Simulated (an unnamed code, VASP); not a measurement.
# Two plane-wave programs on Mg3CdS4

The input INCAR:

```
ALGO     = Normal         # electronic algorithm
EDIFF    = 1E-7           # SCF threshold, eV
EDIFFG   = -0.04          # ionic threshold
ENCUT    = 600            # plane-wave cutoff, eV
GGA      = PE             # functional
GGA_COMPAT= F            
IBRION   = 2              # ionic algorithm
ISIF     = 3              # what is computed and relaxed
ISMEAR   = 0              # smearing method
LASPH    = T              # aspherical terms in the spheres
LCHARG   = F              # write CHGCAR
LREAL    = F              # projectors in reciprocal space
LWAVE    = F              # write WAVECAR
NELM     = 120            # most SCF steps
NELMIN   = 4            
NSW      = 90             # ionic steps
PREC     = Accurate       # precision mode
SIGMA    = 0.1            # smearing width, eV
```

The input KPOINTS:

```
k-points
0
Gamma
  4 4 2
```

The input POSCAR:

```
Mg3CdS4
1.0
    3.9127152900      0.0000000000      0.0000000000
    0.0000000000      3.9127152900      0.0000000000
    0.0000000000      0.0000000000     11.0668300600
Mg Cd S
3 1 4
Direct
    0.0000000000      0.0000000000      0.7500000000
    0.0000000000      0.0000000000      0.2500000000
    0.5000000000      0.5000000000      0.5000000000
    0.5000000000      0.5000000000      0.0000000000
    0.5000000000      0.0000000000      0.1250000000
    0.0000000000      0.5000000000      0.3750000000
    0.5000000000      0.0000000000      0.6250000000
    0.0000000000      0.5000000000      0.8750000000
```

Input for the unnamed code:

```yaml
crystal:
  lattice:
    - [3.91271529, 0.0, 0.0]
    - [0.0, 3.91271529, 0.0]
    - [0.0, 0.0, 11.06683006]
  atoms:
    - { symbol: Mg, position: [0.0, 0.0, 0.75] }
    - { symbol: Mg, position: [0.0, 0.0, 0.25] }
    - { symbol: Mg, position: [0.5, 0.5, 0.5] }
    - { symbol: Cd, position: [0.5, 0.5, 0.0] }
    - { symbol: S, position: [0.5, 0.0, 0.125] }
    - { symbol: S, position: [0.0, 0.5, 0.375] }
    - { symbol: S, position: [0.5, 0.0, 0.625] }
    - { symbol: S, position: [0.0, 0.5, 0.875] }
basis:
  ecutwfc: 420
kpoints:
  mp_grid: { grid: [4, 4, 2] }
hamiltonian:
  xc: pbe
scf:
  occupations: { method: gaussian, width: 0.1 }
  lower_state_search: "off"
output:
  forces: true
  stress: true
  eigenvalues: true
relax:
  adjacent_minimum: "off"
  f_tol: 0.04
  max_steps: 70
  cell: { stress_tol: 0.4 }
```

Alike in both runs: task relaxation of cell and atoms; functional PBE; k mesh 4 × 4 × 2; occupations gaussian, width 0.1 eV; no spin polarisation.

|  | VASP | unnamed code |
| --- | --- | --- |
| version | VASP 6.6.1 | unnamed code |
| potentials or method | VASP PAW PBE potentials, release 64 (Mg, Cd, S) | scalar-relativistic, plane waves, PAW |
| plane-wave cutoff (eV) | 600 | 420 |
| valence electrons in the cell | 42 | 74 |

VASP gave:

| Item | Value |
| --- | --- |
| gap on the k mesh at the Fermi level, each at its own relaxed structure (eV) | 2.53 |
| relaxed volume (Å³/atom) | 23.79 |
| relaxed length of the cell vector where the two differ most in proportion (Å) | 4.081 |

Task: What did the unnamed code give for the same quantities?

Result: gap on the k mesh at the Fermi level, each at its own relaxed structure (eV): 2.55; relaxed volume (Å³/atom): 23.70; relaxed length of the cell vector where the two differ most in proportion (Å): 4.073.

VASP's potentials hold 42 valence electrons a cell and the unnamed code's 74, so a difference there can come from the potentials and not from the codes.

Cost of the runs:

- unnamed code: 14 s of wall time on 1 thread of an Intel Xeon 6975P-C (Granite Rapids), started by `dft run input.yaml --threads 1 --pin off --max-ram 2560MiB --backend cpu --events-out ev --progress --plain --runs-dir out`.

Each time is that of a single run on a shared host, so it is rough. The unnamed code's time covers its whole relaxation, of 4 steps. The unnamed code was a development build. These times show the scale of the cost.
